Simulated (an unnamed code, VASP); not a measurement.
One calculation of Zr2CO2, two programs

File INCAR:

```
SYSTEM = Zr2CO2
PREC = Accurate
ENCUT = 520
EDIFF = 1E-6
ISMEAR = 0
SIGMA = 0.04
LREAL = .FALSE.
LASPH = .TRUE.
NELM = 120
ALGO = Normal
ISIF = 2
LWAVE = .FALSE.
LCHARG = .FALSE.
LDIPOL = .TRUE.
IDIPOL = 3
DIPOL = 0.5 0.5 0.616
GGA = PS
IVDW = 12
NBANDS = 28
GGA_COMPAT = .FALSE.
NELMDL = -8
```

Contents of KPOINTS:

```
Automatic mesh
0
G
  12 12 1
  0 0 0
```

POSCAR

```
Zr2CO2
1.0
    3.2230660564      0.0000000000      0.0000000000
   -1.6115330282      2.7912570829      0.0000000000
    0.0000000000      0.0000000000     26.0000000000
O Zr C
2 2 1
Direct
    0.0000000000      0.0000000000      0.5270390868
    0.3333333333      0.6666666667      0.7060691149
    0.3333333333      0.6666666667      0.5629344661
    0.0000000000      0.0000000000      0.6698911154
    0.6666666667      0.3333333333      0.6163902463
```

Input for the unnamed code:

```yaml
crystal:
  lattice:
    - [3.2230660564, 0.0, 0.0]
    - [-1.6115330282, 2.7912570829, 0.0]
    - [0.0, 0.0, 26.0]
  atoms:
    - { symbol: O, position: [0.0, 0.0, 0.5270390868] }
    - { symbol: Zr, position: [0.3333333333, 0.6666666667, 0.5629344661] }
    - { symbol: C, position: [0.6666666667, 0.3333333333, 0.6163902463] }
    - { symbol: Zr, position: [0.0, 0.0, 0.6698911154] }
    - { symbol: O, position: [0.3333333333, 0.6666666667, 0.7060691149] }
basis:
  ecutwfc: 420
kpoints:
  mp_grid: { grid: [12, 12, 1] }
hamiltonian:
  xc: pbesol
  dispersion: d3bj
  pseudopotentials: { kind: paw, paw: { folder: soft_1 } }
scf:
  occupations: { method: gaussian, width: 0.04 }
  n_extra_bands: 7
  max_iter: 160
output:
  forces: true
  eigenvalues: true
  write_density: true
  write_potential: true
  elf: true
  volumetric_format: npy
efield:
  axis: 3
  dipole_correction: true
```

Alike in both runs: task single point; functional PBEsol; dispersion D3(BJ); k mesh 12 × 12 × 1; occupations gaussian, width 0.04 eV; no spin polarisation.

|  | VASP | unnamed code |
| --- | --- | --- |
| version | VASP 6.6.1 | unnamed code |
| potentials or method | VASP PAW PBE potentials, release 64 (O, Zr_sv, C), cutoff 520 eV | scalar-relativistic, plane waves, PAW |
| valence electrons in the cell | 40 | 40 |

```tsv
	VASP	unnamed code	unnamed code less VASP
gap on the k mesh at the Fermi level (eV)	0.80	0.81	+0.001
least direct gap on the mesh (eV)	1.77	1.77	+0.002
rms of the force components (eV/Å)	0.043	0.032	-0.0106
```

VASP's potentials were made for PBE, not for PBEsol, and the unnamed code warns of the same on its side. The unnamed code's warnings: xc potential rough in thin density.

How long it took:

- unnamed code: 8.8 s of wall time on 2 threads of an AMD EPYC 7R43 (Zen 3), started by `dft run input.yaml --threads 2 --pin off --max-ram 5120MiB --backend cpu --events-out ev --progress --plain --runs-dir out`.

Each run was timed once on a shared host, so it is rough. A time includes anything else that the run computed. The unnamed code was a development build. These times show the scale of the cost.
